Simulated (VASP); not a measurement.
# SiSn2 (P-3m1) in VASP: further runs

Runs on SiSn2. Level: PBE. Tasks: single point.

Everything below comes from runs of VASP 6.6.1. Logs are shortened: lines on timing, memory, paths and dates and some standing lists are left out, and cuts for length are marked.

## (1) The cell of the first run

It takes space group P-3m1 (No. 164, trigonal). Conventional cell: a = 4.423 Å, b = 4.423 Å, c = 10.902 Å, α = 90.00°, β = 90.00°, γ = 120.00°. Within 3.5 Å of Si (site symmetry 3m) lie 4 Sn at 2.62 to 2.68 Å. Sn (site symmetry 3m) has 1 Si at 2.62 Å and 3 Sn at 2.79 Å within 3.5 Å. Sn (site symmetry 3m) has 3 Si at 2.68 Å and 1 Sn at 2.89 Å within 3.5 Å.

## (2) Single point, PBE

The input, INCAR:

```
SYSTEM = SiSn2
ALGO = Normal
EDIFF = 1E-7
ENCUT = 520
GGA = PE
ISIF = 2
ISMEAR = 0
LASPH = .True.
LCHARG = .False.
LREAL = .False.
LWAVE = .False.
NBANDS = 41
NELM = 100
PREC = Accurate
SIGMA = 0.1
```

The input, KPOINTS:

```
k-points
0
Gamma
  12 12 4
  0 0 0
```

The input, POSCAR:

```
SiSn2
1.0
    4.4233725986      0.0000000000      0.0000000000
   -2.2116862993      3.8307530408      0.0000000000
    0.0000000000      0.0000000000     10.9019301458
Si Sn
2 4
Direct
    0.6666666667      0.3333333333      0.2083527810
    0.3333333333      0.6666666667      0.7916472190
    0.3333333333      0.6666666667      0.5514150087
    0.0000000000      0.0000000000      0.8674864716
    0.6666666667      0.3333333333      0.4485849913
    0.0000000000      0.0000000000      0.1325135284
```

Potentials or basis: VASP PAW PBE potentials, release 64 (Si, Sn_d).

Run with:

```sh
$ cat potpaw_PBE.64/Si/POTCAR potpaw_PBE.64/Sn_d/POTCAR > POTCAR
$ mpirun -np 1 vasp_std > vasp.out
```

OUTCAR:

```text
SYSTEM = SiSn2
   EDIFF = 1E-7
   ENCUT = 520
   GGA = PE
   ISIF = 2
   ISMEAR = 0
   LASPH = .True.
   LREAL = .False.
   NELM = 100
   PREC = Accurate

 ion  position               nearest neighbor table
   1  0.667  0.333  0.208-   5 2.62   6 2.68   6 2.68   6 2.68
   2  0.333  0.667  0.792-   3 2.62   4 2.68   4 2.68   4 2.68
   3  0.333  0.667  0.551-   2 2.62   5 2.79   5 2.79   5 2.79
   4  0.000  0.000  0.867-   2 2.68   2 2.68   2 2.68   6 2.89
   5  0.667  0.333  0.449-   1 2.62   3 2.79   3 2.79   3 2.79
   6  0.000  0.000  0.133-   1 2.68   1 2.68   1 2.68   4 2.89

  LATTYP: Found a hexagonal cell.
 ALAT       =     4.4233725986
 C/A-ratio  =     2.4646194511

  Lattice vectors:

 A1 = (   4.4233725986,   0.0000000000,   0.0000000000)
 A2 = (  -2.2116862993,   3.8307530408,   0.0000000000)
 A3 = (   0.0000000000,   0.0000000000,  10.9019301458)

Analysis of symmetry for initial positions (statically):
=====================================================================
 Subroutine PRICEL returns:
 Original cell was already a primitive cell.

 Routine SETGRP: Setting up the symmetry group for a
 hexagonal supercell.

 Subroutine GETGRP returns: Found 12 space group operations
 (whereof 12 operations were pure point group operations)
 out of a pool of 24 trial point group operations.

The static configuration has the point symmetry D_3d.

Analysis of symmetry for dynamics (positions and initial velocities):
=====================================================================
 Subroutine PRICEL returns:
 Original cell was already a primitive cell.

 Routine SETGRP: Setting up the symmetry group for a
 hexagonal supercell.

 Subroutine GETGRP returns: Found 12 space group operations
 (whereof 12 operations were pure point group operations)
 out of a pool of 24 trial point group operations.

The dynamic configuration has the point symmetry D_3d.

 Subroutine INISYM returns: Found 12 space group operations
 (whereof 12 operations are pure point group operations),
 and found     1 'primitive' translations

----------------------------------------------------------------------------------------

                                     Primitive cell

  volume of cell :     184.7315

  direct lattice vectors                    reciprocal lattice vectors
     4.423372599  0.000000000  0.000000000     0.226071844  0.130522640  0.000000000
    -2.211686299  3.830753041  0.000000000     0.000000000  0.261045280  0.000000000
     0.000000000  0.000000000 10.901930146     0.000000000  0.000000000  0.091726876

  length of vectors
     4.423372599  4.423372599 10.901930146     0.261045280  0.261045280  0.091726876

  position of ions in fractional coordinates (direct lattice)
     0.666666667  0.333333333  0.208352781
     0.333333333  0.666666667  0.791647219
     0.333333333  0.666666667  0.551415009
     0.000000000  0.000000000  0.867486472
     0.666666667  0.333333333  0.448584991
     0.000000000  0.000000000  0.132513528

  ion indices of the primitive-cell ions
   primitive index   ion index
                 1           1
                 2           2
                 3           3
                 4           4
                 5           5
                 6           6

----------------------------------------------------------------------------------------

 KPOINTS: k-points

Automatic generation of k-mesh.
 Grid dimensions read from file:
 generate k-points for:   12   12    4

 Generating k-lattice:

  Cartesian coordinates                     Fractional coordinates (reciprocal lattice)
     0.018839320  0.010876887  0.000000000     0.083333333 -0.000000000  0.000000000
     0.000000000  0.021753773  0.000000000     0.000000000  0.083333333  0.000000000
     0.000000000  0.000000000  0.022931719     0.000000000  0.000000000  0.250000000

  Length of vectors
     0.021753773  0.021753773  0.022931719

  Shift w.r.t. Gamma in fractional coordinates (k-lattice)
     0.000000000  0.000000000  0.000000000

 Subroutine IBZKPT returns following result:
 ===========================================

 Found     69 irreducible k-points:

 Following reciprocal coordinates:
            Coordinates               Weight
  0.000000  0.000000  0.000000      1.000000
  0.083333  0.000000  0.000000      6.000000
  0.166667  0.000000  0.000000      6.000000
  0.250000  0.000000  0.000000      6.000000
  0.333333 -0.000000  0.000000      6.000000
  0.416667 -0.000000  0.000000      6.000000
[... 16 lines left out ...]
  0.166667  0.000000  0.250000      6.000000
  0.000000  0.166667  0.250000      6.000000
 [... further k-points ...]
   k-points           NKPTS =     69   k-points in BZ     NKDIM =     69   number of bands    NBANDS=     41
   number of dos      NEDOS =    301   number of ions     NIONS =      6
   total plane-waves  NPLWV = 108864
   dimension x,y,z NGX =    36 NGY =   36 NGZ =   84
   dimension x,y,z NGXF=    72 NGYF=   72 NGZF=  168
   ions per type =               2   4
   NGX,Y,Z   is equivalent  to a cutoff of  13.53, 13.53, 12.81 a.u.
   NGXF,Y,Z  is equivalent  to a cutoff of  27.06, 27.06, 25.62 a.u.
 SYSTEM =  SiSn2
   PREC   = accura    normal or accurate (medium, high low for compatibility)
   ISTART =      0    job   : 0-new  1-cont  2-samecut
   ICHARG =      2    charge: 1-file 2-atom 10-const
   ISPIN  =      1    spin polarized calculation?
   LNONCOLLINEAR =      F non collinear calculations
   LSORBIT =      F    spin-orbit coupling
   LASPH  =      T    aspherical Exc in radial PAW
   ENCUT  =  520.0 eV  38.22 Ry    6.18 a.u.   8.22  8.22 20.27*2*pi/ulx,y,z
   NELM   =    100;   NELMIN=  2; NELMDL= -5     # of ELM steps
   EDIFF  = 0.1E-06   stopping-criterion for ELM
   LREAL  =      F    real-space projection
   EDIFFG = 0.1E-05   stopping-criterion for IOM
   NSW    =      0    number of steps for IOM
   IBRION =     -1    ionic relax: 0-MD 1-quasi-New 2-CG
   NFREE  =      0    steps in history (QN), initial steepest desc. (CG)
   ISIF   =      2    stress and relaxation
   ISYM   =      2    0-nonsym 1-usesym 2-fastsym
   POTIM  = 0.5000    time-step for ionic-motion
   TEBEG  =    0.0;   TEEND  =   0.0 temperature during run
   PSTRESS=    0.0 pullay stress
   NELECT =      64.0000    total number of electrons
   NUPDOWN=      -1.0000    fix difference up-down
   EMIN   =  10.00;   EMAX   =-10.00  energy-range for DOS
   EFERMI =   0.00;   METHOD = LEGACY
   ISMEAR =     0;   SIGMA  =   0.10  broadening in eV -4-tet -1-fermi 0-gaus
   EFERMI_NEDOS =   21; number of points for ismear=-14 and -15
   IALGO  =     38    algorithm
   IMIX   =      4    mixing-type and parameters
     AMIX     =   0.40;   BMIX     =  1.00
     AMIX_MAG =   1.60;   BMIX_MAG =  1.00
  volume/ion in A,a.u.               =      30.79       207.77
  Fermi-wavevector in a.u.,A,eV,Ry     =   1.149797  2.172801 17.987350  1.322033
  Thomas-Fermi vector in A             =   2.286464
   LORBIT       =      0    0 simple, 1 ext, 2 COOP (PROOUT), +10 PAW based schemes
   GGA     = PE    functional components
   LHFCALC =     F    Hartree Fock is set to
   AEXX    =    0.0000 exact exchange contribution
   IVDW    =     0    specifies the selected vdW correction
   LEPSILON=     F    determine dielectric tensor
   LRPA    =     F    only Hartree local field effects (RPA)
 non-spin polarized calculation
 Gauss-broadening in eV      SIGMA  =   0.10
  energy-cutoff  :      520.00
  volume of cell :      184.73
 maximum number of plane-waves:      5032
 NGX is ok and might be reduce to    36

 number of electron      64.0000010 magnetization

 Free energy of the ion-electron system (eV)
  ---------------------------------------------------
  ext. energy  EPLUGINS =         0.00000000
  ---------------------------------------------------
  free energy    TOTEN  =       -25.39010026 eV

  energy without entropy =      -25.38732242  energy(sigma->0) =      -25.38871134

 E-fermi :   5.4842     XC(G=0):  -8.8437

 val. band max:        5.4728823886   @ k =   0.0000   0.0000   0.2500
 cond. band min:       5.4932634469   @ k =   0.0833   0.0000   0.2500
 fundamental gap:      0.0203810583
 Fermi energy:         5.4841624497

 k-point     1 :       0.0000    0.0000    0.0000
  band No.  band energies     occupation
      1     -16.3361      2.00000
      2     -16.2271      2.00000
      3     -16.2271      2.00000
      4     -16.1933      2.00000
      5     -16.1933      2.00000
      6     -16.1787      2.00000
[... 33 lines left out ...]
     40       8.3310      0.00000
     41       8.7961      0.00000

 k-point     2 :       0.0833    0.0000    0.0000
  band No.  band energies     occupation
      1     -16.3357      2.00000
      2     -16.2276      2.00000
      3     -16.2272      2.00000
      4     -16.1935      2.00000
      5     -16.1925      2.00000
      6     -16.1798      2.00000
[... 33 lines left out ...]
     40       8.4345      0.00000
     41       8.7933      0.00000

 k-point     3 :       0.1667    0.0000    0.0000
  band No.  band energies     occupation
      1     -16.3344      2.00000
      2     -16.2288      2.00000
      3     -16.2273      2.00000
      4     -16.1940      2.00000
      5     -16.1903      2.00000
      6     -16.1820      2.00000
[... 33 lines left out ...]
     40       8.8086      0.00000
     41       9.0938      0.00000

 k-point     4 :       0.2500    0.0000    0.0000
  band No.  band energies     occupation
      1     -16.3328      2.00000
      2     -16.2305      2.00000
      3     -16.2275      2.00000
      4     -16.1947      2.00000
      5     -16.1875      2.00000
      6     -16.1835      2.00000
[... 825 lines left out ...]
     40       8.2475      0.00000
     41       8.7413      0.00000

 k-point    23 :       0.1667    0.0000    0.2500
  band No.  band energies     occupation
      1     -16.3345      2.00000
      2     -16.2290      2.00000
      3     -16.2273      2.00000
      4     -16.1938      2.00000
      5     -16.1903      2.00000
      6     -16.1821      2.00000
[... 33 lines left out ...]
     40       8.9055      0.00000
     41       9.0294      0.00000

 k-point    24 :       0.0000    0.1667    0.2500
  band No.  band energies     occupation
      1     -16.3345      2.00000
      2     -16.2288      2.00000
      3     -16.2275      2.00000
      4     -16.1940      2.00000
      5     -16.1899      2.00000
      6     -16.1821      2.00000
[... 33 lines left out ...]
     40       8.7240      0.00000
     41       9.1696      0.00000

 [... further k-points ...]
[... 5 lines left out ...]
  --------------------------------------------------------------------------------------
  -------------------------------------------------------------------------------------
  Total       -0.0684995     -0.0684995     -0.0376502     -0.0000000      0.0000000      0.0000000
  in kB       -0.5940960     -0.5940960     -0.3265401     -0.0000000      0.0000000      0.0000000
  external PRESSURE =      -0.5049107 kB  Pullay stress =       0.0000000 kB

 VOLUME and BASIS-vectors are now :
 -----------------------------------------------------------------------------
  energy-cutoff  :      520.00
  volume of cell :      184.73
      direct lattice vectors                 reciprocal lattice vectors
     4.423372599  0.000000000  0.000000000     0.226071844  0.130522640  0.000000000
    -2.211686299  3.830753041  0.000000000     0.000000000  0.261045280  0.000000000
     0.000000000  0.000000000 10.901930146     0.000000000  0.000000000  0.091726876

 POSITION                                       TOTAL-FORCE (eV/Angst)
 -----------------------------------------------------------------------------------
      2.21169      1.27692      2.27145         0.000000      0.000000     -0.000703
     -0.00000      2.55384      8.63048        -0.000000      0.000000      0.000703
     -0.00000      2.55384      6.01149        -0.000000      0.000000     -0.003101
      0.00000      0.00000      9.45728        -0.000000      0.000000     -0.004122
      2.21169      1.27692      4.89044         0.000000     -0.000000      0.003101
      0.00000      0.00000      1.44465         0.000000     -0.000000      0.004122
 -----------------------------------------------------------------------------------
    total drift:                               -0.000000      0.000000      0.000000

  FREE ENERGIE OF THE ION-ELECTRON SYSTEM (eV)
  ---------------------------------------------------
  free  energy   TOTEN  =       -25.3901002617 eV

  energy  without entropy=      -25.3873224169  energy(sigma->0) =      -25.38871134
```

Run time: 4.1 min. Hardware: 1 thread of Intel Xeon 6975P-C (Granite Rapids), shared host; peak memory 0.58 GiB.

What came out:

```
Free energy            : -25.3901 eV
Pressure               : -0.1 GPa
Largest force          : 0.004 eV/Å
Band gap on the k mesh : zero (bands 32 and 33 overlap by 0.09 eV)
```

Forces on the atoms (eV/Å):
```
Si   0.000  0.000 -0.001
Si   0.000  0.000  0.001
Sn   0.000  0.000 -0.003
Sn   0.000  0.000 -0.004
Sn   0.000  0.000  0.003
Sn   0.000  0.000  0.004
```

Caveat: semilocal functionals underestimate gaps, and a narrow one can read as zero; spin-orbit coupling is left out, which moves the levels of the heavy elements.

## (3) Single point, PBE

The input, INCAR:

```
SYSTEM = SiSn2
PREC = Accurate
ENCUT = 520
EDIFF = 1E-6
ISMEAR = 0
SIGMA = 0.1
LREAL = .FALSE.
LASPH = .TRUE.
NELM = 100
ALGO = Normal
ISIF = 2
LWAVE = .FALSE.
LCHARG = .FALSE.
GGA = PE
NBANDS = 41
```

The input, KPOINTS:

```
Automatic mesh
0
G
  12 12 4
  0 0 0
```

POSCAR is that of step 2.

Potentials or basis: VASP PAW PBE potentials, release 64 (Si, Sn_d).

Run with:

```sh
$ cat potpaw_PBE.64/Si/POTCAR potpaw_PBE.64/Sn_d/POTCAR > POTCAR
$ mpirun -np 1 vasp_std > vasp.out
```

It took 3.9 min on 1 thread of Intel Xeon 6975P-C (Granite Rapids), shared host; peak memory 0.58 GiB.

The run converged. Its results:

```yaml
Free_energy: -25.3901 eV
Pressure: 0.0 GPa
Largest_force: 0.004 eV/Å
Band_gap_on_the_k_mesh: zero (bands 32 and 33 overlap by 0.09 eV)
```

Forces in eV/Å, atoms in the order of the input:
```
Si   0.000  0.000 -0.001
Si   0.000  0.000  0.001
Sn   0.000  0.000 -0.003
Sn   0.000  0.000 -0.004
Sn   0.000  0.000  0.003
Sn   0.000  0.000  0.004
```

Levels at points of the mesh, in eV from the Fermi level:
```csv
k point,band 30,band 31,band 32,band 33,band 34,band 35
"(0.00, 0.00, 0.00)",-0.64,-0.28,-0.13,0.13,0.13,0.66
"(0.50, 0.00, 0.00)",-2.54,-2.09,-1.37,0.57,0.57,0.89
"(0.00, 0.00, 0.50)",-1.00,-0.19,-0.05,-0.05,0.05,1.42
"(0.50, 0.00, 0.50)",-2.40,-1.37,-1.16,-0.08,0.68,1.03
```

Caveat: semilocal functionals underestimate gaps, and a narrow one can read as zero; spin-orbit coupling is left out, which moves the levels of the heavy elements.

The gap in the log of VASP goes by the Fermi energy; the results here count the filled bands.